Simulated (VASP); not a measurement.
## As: single point with HSE06

As, a slab with vacuum:

```
As
1.0
     3.71790    0.00000    0.00000
    -1.85895    3.21979    0.00000
     0.00000    0.00000   26.41564
As
2
Direct
  0.33333 0.66667 0.32127
  0.66667 0.33333 0.37180
```

This cell differs from its parent crystal: strain +4.0%.

```json
{
  "Program": "VASP 6.6.1",
  "Task": "single point",
  "Functional": "HSE06",
  "Potentials or basis": "VASP PAW PBE potentials, release 64 (As)",
  "Cutoff": "520 eV",
  "k mesh": "6 × 6 × 1",
  "Occupations": "gaussian, width 0.01 eV",
  "Spin": "no spin polarisation"
}
```

The largest force is 0.098 eV/Å and the band gap on the k mesh is 2.13 eV (least direct gap 2.18 eV).

Forces on the atoms (eV/Å):
```
As   0.000  0.000  0.098
As   0.000  0.000 -0.098
```

Levels at points of the mesh, in eV from the valence-band top:
| k point | band 1 | band 2 | band 3 | band 4 | band 5 | band 6 | band 7 | band 8 | band 9 | band 10 |
| --- | --- | --- | --- | --- | --- | --- | --- | --- | --- | --- |
| (0.00, 0.00, 0.00) | -14.42 | -7.45 | -0.29 | -0.29 | -0.06 | 2.13 | 4.09 | 4.09 | 5.67 | 5.88 |
| (0.50, 0.00, 0.00) | -11.96 | -9.86 | -3.35 | -2.14 | -1.33 | 2.54 | 4.26 | 5.44 | 7.30 | 8.97 |

Run time: 9 min on 1 thread of Intel(R) Xeon(R) 6975P-C (Granite Rapids), with other jobs on the host, peak memory 0.51 GiB.

Caveat: the cell differs from its parent crystal (strain +4.0%); the PAW data sets were made with another functional, which shifts forces and pressure a little.
